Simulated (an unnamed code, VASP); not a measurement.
GeN in VASP and in the unnamed code

```
CELL_PARAMETERS angstrom
2.76229 -4.35512 0.00000
2.76229 4.35512 0.00000
0.00000 0.00000 3.06710
ATOMIC_POSITIONS crystal
Ge 0.21549 0.78451 0.00000
Ge 0.78451 0.21549 0.00000
N 0.07663 0.92337 0.50000
N 0.92337 0.07663 0.50000
```

Alike in both runs: functional PBE; k mesh 6 × 6 × 6; occupations gaussian, width 0.1 eV; no spin polarisation.

The unnamed code relaxed the structure, and its values are those at the end. VASP's run is a single point on that final structure, the one shown.

|  | VASP | unnamed code |
| --- | --- | --- |
| version | VASP 6.6.1 | unnamed code |
| potentials or method | VASP PAW PBE potentials, release 64 (Ge_d, N_h) | scalar-relativistic, plane waves, PAW |
| plane-wave cutoff (eV) | 1330 | 420 |
| valence electrons in the cell | 38 | 38 |

```tsv
	VASP	unnamed code	unnamed code less VASP
gap on the k mesh at the Fermi level (eV)	none	none	-
pressure (GPa)	-0.1	0.0	+0.08
rms of the force components (eV/Å)	0.010	0.013	+0.0033
```

A gap of «none» marks a metal or a gap that the smearing closes. The functional is the same, so the differences come from potentials, cutoffs and numerics.

Run times:

|  | VASP | unnamed code |
| --- | --- | --- |
| wall time | not given | 191 s |
| run on | 1 core | 1 thread |
| processor | Intel Xeon Platinum 8375C (Ice Lake) | Arm Neoverse V1 |
| launch command | `mpirun -np 1 vasp_std > vasp.out` | `dft run input.yaml --threads 1 --pin off --max-ram 2048MiB --backend cpu --events-out ev --progress --plain --runs-dir out` |

Each time is that of a single run on a host shared with other jobs, which can slow it. The unnamed code's time covers its whole relaxation, of 37 steps. The unnamed code was a development build.
